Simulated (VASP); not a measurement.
# ZrC (Fm-3m) in VASP: single point with PBE

Aim: the single point of ZrC with PBE.

All numbers are computed with VASP 6.6.1; they aren't measurements. Logs are shortened: lines on timing, memory, paths and dates and some standing lists are left out, and cuts for length are marked.

### Step 1. The cell of the first run

It takes space group Fm-3m (No. 225, cubic). Conventional cell: a = 4.709 Å, b = 4.709 Å, c = 4.709 Å, α = 90.00°, β = 90.00°, γ = 90.00°. Zr (site symmetry m-3m) has 6 C at 2.35 Å within 3.1 Å. C (site symmetry m-3m) has 6 Zr at 2.35 Å within 3.1 Å.

### Step 2. Single point, PBE

The input, INCAR:

```
PREC     = Accurate       # precision mode
ENCUT    = 600            # plane-wave cutoff, eV
EDIFF    = 1E-6           # SCF threshold, eV
ISMEAR   = 0              # smearing method
SIGMA    = 0.1            # smearing width, eV
LREAL    = F              # projectors in reciprocal space
LASPH    = T              # aspherical terms in the spheres
NELM     = 120            # most SCF steps
ALGO     = Normal         # electronic algorithm
ISIF     = 2              # what is computed and relaxed
LWAVE    = F              # write WAVECAR
LCHARG   = F              # write CHGCAR
GGA      = PE             # functional
NBANDS   = 15             # bands
GGA_COMPAT= F
```

The input, KPOINTS:

```
Automatic mesh
0
Gamma
  16 16 16
```

The input, POSCAR:

```
ZrC
1.0
    0.0000000000      2.3544807744      2.3544807744
    2.3544807744      0.0000000000      2.3544807744
    2.3544807744      2.3544807744      0.0000000000
Zr C
1 1
Direct
    0.0000000000      0.0000000000      0.0000000000
    0.5000000000      0.5000000000      0.5000000000
```

Potentials or basis: VASP PAW PBE potentials, release 64 (Zr_sv, C).

The run is started by

```bash
cat potpaw_PBE.64/Zr_sv/POTCAR potpaw_PBE.64/C/POTCAR > POTCAR
mpirun -np 1 vasp_std > vasp.out
```

OUTCAR:

```text
PREC = Accurate
   ENCUT = 600
   EDIFF = 1E-6
   ISMEAR = 0
   LREAL = F
   LASPH = T
   NELM = 120
   ISIF = 2
   GGA = PE

 ion  position               nearest neighbor table
   1  0.000  0.000  0.000-   2 2.35   2 2.35   2 2.35   2 2.35   2 2.35   2 2.35
   2  0.500  0.500  0.500-   1 2.35   1 2.35   1 2.35   1 2.35   1 2.35   1 2.35

  LATTYP: Found a face centered cubic cell.
 ALAT       =     4.7089615488

  Lattice vectors:

 A1 = (   0.0000000000,   2.3544807744,   2.3544807744)
 A2 = (   2.3544807744,   0.0000000000,   2.3544807744)
 A3 = (   2.3544807744,   2.3544807744,   0.0000000000)

Analysis of symmetry for initial positions (statically):
=====================================================================
 Subroutine PRICEL returns:
 Original cell was already a primitive cell.

 Routine SETGRP: Setting up the symmetry group for a
 face centered cubic supercell.

 Subroutine GETGRP returns: Found 48 space group operations
 (whereof 48 operations were pure point group operations)
 out of a pool of 48 trial point group operations.

The static configuration has the point symmetry O_h .

Analysis of symmetry for dynamics (positions and initial velocities):
=====================================================================
 Subroutine PRICEL returns:
 Original cell was already a primitive cell.

 Routine SETGRP: Setting up the symmetry group for a
 face centered cubic supercell.

 Subroutine GETGRP returns: Found 48 space group operations
 (whereof 48 operations were pure point group operations)
 out of a pool of 48 trial point group operations.

The dynamic configuration has the point symmetry O_h .

 Subroutine INISYM returns: Found 48 space group operations
 (whereof 48 operations are pure point group operations),
 and found     1 'primitive' translations

----------------------------------------------------------------------------------------

                                     Primitive cell

  volume of cell :      26.1045

  direct lattice vectors                    reciprocal lattice vectors
     0.000000000  2.354480774  2.354480774    -0.212361046  0.212361046  0.212361046
     2.354480774  0.000000000  2.354480774     0.212361046 -0.212361046  0.212361046
     2.354480774  2.354480774  0.000000000     0.212361046  0.212361046 -0.212361046

  length of vectors
     3.329738644  3.329738644  3.329738644     0.367820121  0.367820121  0.367820121

  position of ions in fractional coordinates (direct lattice)
     0.000000000  0.000000000  0.000000000
     0.500000000  0.500000000  0.500000000

  ion indices of the primitive-cell ions
   primitive index   ion index
                 1           1
                 2           2

----------------------------------------------------------------------------------------

 KPOINTS: Automatic mesh

Automatic generation of k-mesh.
 Grid dimensions read from file:
 generate k-points for:   16   16   16

 Generating k-lattice:

  Cartesian coordinates                     Fractional coordinates (reciprocal lattice)
    -0.013272565  0.013272565  0.013272565     0.062500000  0.000000000  0.000000000
     0.013272565 -0.013272565  0.013272565     0.000000000  0.062500000  0.000000000
     0.013272565  0.013272565 -0.013272565     0.000000000  0.000000000  0.062500000

  Length of vectors
     0.022988758  0.022988758  0.022988758

  Shift w.r.t. Gamma in fractional coordinates (k-lattice)
     0.000000000  0.000000000  0.000000000

 Subroutine IBZKPT returns following result:
 ===========================================

 Found    145 irreducible k-points:

 Following reciprocal coordinates:
            Coordinates               Weight
  0.000000  0.000000  0.000000      1.000000
  0.062500  0.000000  0.000000      8.000000
  0.125000  0.000000  0.000000      8.000000
  0.187500  0.000000  0.000000      8.000000
  0.250000  0.000000  0.000000      8.000000
  0.312500  0.000000  0.000000      8.000000
[... 16 lines left out ...]
 -0.125000  0.062500  0.000000     24.000000
 -0.062500  0.062500  0.000000     12.000000
 [... further k-points ...]
   k-points           NKPTS =    145   k-points in BZ     NKDIM =    145   number of bands    NBANDS=     15
   number of dos      NEDOS =    301   number of ions     NIONS =      2
   total plane-waves  NPLWV =  21952
   dimension x,y,z NGX =    28 NGY =   28 NGZ =   28
   dimension x,y,z NGXF=    56 NGYF=   56 NGZF=   56
   ions per type =               1   1
   NGX,Y,Z   is equivalent  to a cutoff of  13.98, 13.98, 13.98 a.u.
   NGXF,Y,Z  is equivalent  to a cutoff of  27.96, 27.96, 27.96 a.u.
 SYSTEM =  unknown system
   PREC   = accura    normal or accurate (medium, high low for compatibility)
   ISTART =      0    job   : 0-new  1-cont  2-samecut
   ICHARG =      2    charge: 1-file 2-atom 10-const
   ISPIN  =      1    spin polarized calculation?
   LNONCOLLINEAR =      F non collinear calculations
   LSORBIT =      F    spin-orbit coupling
   LASPH  =      T    aspherical Exc in radial PAW
   ENCUT  =  600.0 eV  44.10 Ry    6.64 a.u.   6.65  6.65  6.65*2*pi/ulx,y,z
   NELM   =    120;   NELMIN=  2; NELMDL= -5     # of ELM steps
   EDIFF  = 0.1E-05   stopping-criterion for ELM
   LREAL  =      F    real-space projection
   EDIFFG = 0.1E-04   stopping-criterion for IOM
   NSW    =      0    number of steps for IOM
   IBRION =     -1    ionic relax: 0-MD 1-quasi-New 2-CG
   NFREE  =      0    steps in history (QN), initial steepest desc. (CG)
   ISIF   =      2    stress and relaxation
   ISYM   =      2    0-nonsym 1-usesym 2-fastsym
   POTIM  = 0.5000    time-step for ionic-motion
   TEBEG  =    0.0;   TEEND  =   0.0 temperature during run
   PSTRESS=    0.0 pullay stress
   NELECT =      16.0000    total number of electrons
   NUPDOWN=      -1.0000    fix difference up-down
   EMIN   =  10.00;   EMAX   =-10.00  energy-range for DOS
   EFERMI =   0.00;   METHOD = LEGACY
   ISMEAR =     0;   SIGMA  =   0.10  broadening in eV -4-tet -1-fermi 0-gaus
   EFERMI_NEDOS =   21; number of points for ismear=-14 and -15
   IALGO  =     38    algorithm
   IMIX   =      4    mixing-type and parameters
     AMIX     =   0.40;   BMIX     =  1.00
     AMIX_MAG =   1.60;   BMIX_MAG =  1.00
  volume/ion in A,a.u.               =      13.05        88.08
  Fermi-wavevector in a.u.,A,eV,Ry     =   1.390624  2.627898 26.311419  1.933835
  Thomas-Fermi vector in A             =   2.514541
   LORBIT       =      0    0 simple, 1 ext, 2 COOP (PROOUT), +10 PAW based schemes
   GGA     = PE    functional components
   LHFCALC =     F    Hartree Fock is set to
   AEXX    =    0.0000 exact exchange contribution
   IVDW    =     0    specifies the selected vdW correction
   LEPSILON=     F    determine dielectric tensor
   LRPA    =     F    only Hartree local field effects (RPA)
 non-spin polarized calculation
 Gauss-broadening in eV      SIGMA  =   0.10
  energy-cutoff  :      600.00
  volume of cell :       26.10
 maximum number of plane-waves:       895
   NGX = 13   NGY = 13   NGZ = 13

 number of electron      16.0000000 magnetization

 Free energy of the ion-electron system (eV)
  ---------------------------------------------------
  ext. energy  EPLUGINS =         0.00000000
  ---------------------------------------------------
  free energy    TOTEN  =       -19.46311670 eV

  energy without entropy =      -19.46117844  energy(sigma->0) =      -19.46214757

 E-fermi :   9.5390     XC(G=0): -12.1064

 val. band max:        9.5309291180   @ k =   0.3125   0.2500   0.0000
 cond. band min:       9.5410152892   @ k =   0.4375   0.4375   0.0000
 fundamental gap:      0.0100861712
 Fermi energy:         9.5390487587

 k-point     1 :       0.0000    0.0000    0.0000
  band No.  band energies     occupation
      1     -38.5766      2.00000
      2     -16.2909      2.00000
      3     -16.2909      2.00000
      4     -16.2909      2.00000
      5      -1.7379      2.00000
      6      10.4830      0.00000
      7      10.4830      0.00000
      8      10.4830      0.00000
      9      10.6421      0.00000
     10      10.6421      0.00000
     11      10.6421      0.00000
     12      12.3465      0.00000
     13      12.3465      0.00000
     14      16.7953      0.00000
     15      20.0043      0.00000

 k-point     2 :       0.0625    0.0000    0.0000
  band No.  band energies     occupation
      1     -38.5729      2.00000
      2     -16.3252      2.00000
      3     -16.2939      2.00000
      4     -16.2939      2.00000
      5      -1.6495      2.00000
      6       9.7442      0.00372
      7       9.9427      0.00000
      8       9.9427      0.00000
      9      10.8545      0.00000
     10      10.8545      0.00000
     11      11.1764      0.00000
     12      12.8575      0.00000
     13      12.8575      0.00000
     14      16.9904      0.00000
     15      20.2477      0.00000

 k-point     3 :       0.1250    0.0000    0.0000
  band No.  band energies     occupation
      1     -38.5622      2.00000
      2     -16.4218      2.00000
      3     -16.3024      2.00000
      4     -16.3024      2.00000
      5      -1.3936      2.00000
      6       8.7959      2.00000
      7       9.1671      2.00000
      8       9.1671      2.00000
      9      11.1406      0.00000
     10      11.1406      0.00000
     11      11.5987      0.00000
     12      13.8866      0.00000
     13      13.8866      0.00000
     14      17.4965      0.00000
     15      20.9165      0.00000
[... 343 lines left out ...]
 k-point    23 :      -0.1250    0.0625    0.0000
  band No.  band energies     occupation
      1     -38.5544      2.00000
      2     -16.4776      2.00000
      3     -16.3333      2.00000
      4     -16.2977      2.00000
      5      -1.2081      2.00000
      6       8.2731      2.00000
      7       8.6495      2.00000
      8       8.9494      2.00000
      9      11.0359      0.00000
     10      11.6838      0.00000
     11      11.9542      0.00000
     12      13.7110      0.00000
     13      14.9573      0.00000
     14      17.8749      0.00000
     15      21.3816      0.00000

 k-point    24 :      -0.0625    0.0625    0.0000
  band No.  band energies     occupation
      1     -38.5668      2.00000
      2     -16.3725      2.00000
      3     -16.3126      2.00000
      4     -16.2925      2.00000
      5      -1.5069      2.00000
      6       9.1611      2.00000
      7       9.3737      1.98067
      8       9.5187      1.22633
      9      10.7842      0.00000
     10      11.4018      0.00000
     11      11.4851      0.00000
     12      12.9661      0.00000
     13      13.8181      0.00000
     14      17.3040      0.00000
     15      20.6325      0.00000

 [... further k-points ...]
[... 5 lines left out ...]
  --------------------------------------------------------------------------------------
  -------------------------------------------------------------------------------------
  Total        0.0194244      0.0194244      0.0194244     -0.0000000      0.0000000      0.0000000
  in kB        1.1921820      1.1921820      1.1921820     -0.0000000      0.0000000      0.0000000
  external PRESSURE =       1.1921820 kB  Pullay stress =       0.0000000 kB

 VOLUME and BASIS-vectors are now :
 -----------------------------------------------------------------------------
  energy-cutoff  :      600.00
  volume of cell :       26.10
      direct lattice vectors                 reciprocal lattice vectors
     0.000000000  2.354480774  2.354480774    -0.212361046  0.212361046  0.212361046
     2.354480774  0.000000000  2.354480774     0.212361046 -0.212361046  0.212361046
     2.354480774  2.354480774  0.000000000     0.212361046  0.212361046 -0.212361046

 POSITION                                       TOTAL-FORCE (eV/Angst)
 -----------------------------------------------------------------------------------
      0.00000      0.00000      0.00000        -0.000000     -0.000000     -0.000000
      2.35448      2.35448      2.35448         0.000000      0.000000      0.000000
 -----------------------------------------------------------------------------------
    total drift:                                0.000000      0.000000      0.000000

  FREE ENERGIE OF THE ION-ELECTRON SYSTEM (eV)
  ---------------------------------------------------
  free  energy   TOTEN  =       -19.4631166989 eV

  energy  without entropy=      -19.4611784406  energy(sigma->0) =      -19.46214757
```

Wall time 70 s (1 thread of Intel Xeon 8481C, shared host); peak memory 0.21 GiB.

What came out:

```yaml
Free_energy: -19.4631 eV
Pressure: 0.1 GPa
Band_gap_on_the_k_mesh: zero (bands 8 and 9 overlap by 1.30 eV)
```
